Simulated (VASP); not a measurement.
A run of VASP 6.6.1 is set up as follows.

The input INCAR:

```
ALGO = Normal
EDIFF = 1E-6
ENCUT = 500
GGA = PE
GGA_COMPAT = F
ISIF = 2
ISMEAR = -1
LASPH = T
LCHARG = F
LREAL = F
LWAVE = F
NBANDS = 22
NELM = 120
PREC = Accurate
SIGMA = 0.02
```

The input KPOINTS:

```
k-points
0
Gamma
  5 5 3
```

File POSCAR:

```
Br
1.0
    3.3855238279     -2.3379315741      0.0000000000
    3.3855238279      2.3379315741      0.0000000000
    0.0000000000      0.0000000000      8.7599328054
Br
4
Direct
    0.8651000000      0.1349000000      0.1099000000
    0.6349000000      0.3651000000      0.6099000000
    0.1349000000      0.8651000000      0.8901000000
    0.3651000000      0.6349000000      0.3901000000
```

Potentials or basis: VASP PAW PBE potentials, release 64 (Br).

Command:

```sh
$ cat potpaw_PBE.64/Br/POTCAR > POTCAR
$ mpirun -np 1 vasp_std > vasp.out
```

(1) Predict the pressure.

(2) Predict the band gap on the k mesh.

(3) Predict the largest force.

## Answers

(1) 1.2 GPa.

(2) 1.84 eV (least direct gap 1.86 eV).

(3) 0.658 eV/Å.

Caveat: this functional lacks dispersion, which holds the molecules together, so the pressure and a relaxed volume are unreliable.

The PBE single point behind this (4 atoms in its input) took 54 s on one MPI rank of Intel Xeon (Emerald Rapids). The host was shared, so the time is rough.
